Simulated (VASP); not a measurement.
Write the native input for VASP 6.6.1 that does the following.

| Quantity | Value |
| --- | --- |
| Task | single point |
| Functional | PBE |
| Potentials or basis | VASP PAW PBE potentials, release 64 (Ni) |
| Cutoff | 600 eV |
| k mesh | 22 × 22 × 22 |
| Occupations | gaussian, width 0.05 eV |
| Spin | no spin polarisation |
| Dipole correction | no |
| Further INCAR settings | ALGO = Normal; EDIFF = 1e-06; NBANDS = 11 |

The structure of Ni lies in POSCAR:

```
Ni
1.0
    0.0000000000      1.7619350000      1.7619350000
    1.7619350000      0.0000000000      1.7619350000
    1.7619350000      1.7619350000      0.0000000000
Ni
1
Direct
    0.0000000000      0.0000000000      0.0000000000
```

These files were run (other wordings do the same):

INCAR

```
PREC = Accurate
ENCUT = 600
EDIFF = 1E-6
ISMEAR = 0
SIGMA = 0.05
LREAL = F
LASPH = T
NELM = 120
ALGO = Normal
ISIF = 2
LWAVE = F
LCHARG = F
GGA = PE
NBANDS = 11
GGA_COMPAT = F
```

KPOINTS

```
regular mesh
0
Gamma
  22 22 22
```

Potentials or basis: VASP PAW PBE potentials, release 64 (Ni).

The run is started by

```bash
$ cat potpaw_PBE.64/Ni/POTCAR > POTCAR
$ mpirun -np 1 vasp_std > vasp.out
```

Results of the run:

```
Pressure               : -2.2 GPa
Band gap on the k mesh : zero (bands 5 and 6 overlap by 0.96 eV)
```

Caveat: the run has no spin polarisation.

Run time: 32 s on 1 thread of Intel(R) Xeon(R) Processor (Emerald Rapids), with other jobs on the host, peak memory 0.16 GiB.
